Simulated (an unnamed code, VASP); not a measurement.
**Mg3CdS4 in VASP and in the unnamed code**

```xyz
8
Lattice="3.7523 0.0000 0.0000 0.0000 3.7523 0.0000 0.0000 0.0000 10.6324" Properties=species:S:1:pos:R:3 pbc="T T T"
Mg    0.0000    0.0000    7.9276
Mg    0.0000    0.0000    2.7048
Mg    1.8761    1.8761    5.3162
Cd    1.8761    1.8761    0.0000
S     0.0000    0.0000    0.0000
S     1.8761    1.8761    2.7308
S     0.0000    0.0000    5.3162
S     1.8761    1.8761    7.9016
```

Alike in both runs: functional PBE; k mesh 8 × 8 × 4; occupations gaussian, width 0.02 eV; no spin polarisation.

The unnamed code relaxed the structure, and its values are those at the end. VASP's run is a single point on that final structure, the one shown.

```csv
,VASP,unnamed code
version,VASP 6.6.1,unnamed code
potentials or method,"VASP PAW PBE potentials, release 64 (Mg, Cd, S)","scalar-relativistic, plane waves, PAW"
plane-wave cutoff (eV),520,420
valence electrons in the cell,42,74
```

The unnamed code gave:

| Property | Result |
| --- | --- |
| gap on the k mesh at the Fermi level (eV) | 1.05 |
| least direct gap on the mesh (eV) | 1.86 |
| pressure (GPa) | 0.0 |
| rms of the force components (eV/Å) | 0.000 |

Question: Estimate VASP's values.

Answer: gap on the k mesh at the Fermi level (eV): 1.04; least direct gap on the mesh (eV): 1.85; pressure (GPa): -0.1; rms of the force components (eV/Å): 0.008.

The functional is the same, so the differences come from potentials, cutoffs and numerics. VASP's potentials hold 42 valence electrons a cell and the unnamed code's 74, so a difference there can come from the potentials and not from the codes.

Time and hardware:

|  | VASP | unnamed code |
| --- | --- | --- |
| wall time | not given | 7.6 s |
| run on | 1 core | 4 threads |
| processor | AMD EPYC 9R45 (Zen 5) | Arm Neoverse V2 |
| launch command | `mpirun -np 1 vasp_std > vasp.out` | `dft run input.yaml --threads 4 --pin off --max-ram 8192MiB --backend cpu --events-out ev --progress --plain --runs-dir out` |

Each run was timed once on a host shared with other jobs, which can slow it. The unnamed code's time covers its whole relaxation, of 2 steps. The unnamed code was a development build. These times show the scale of the cost.
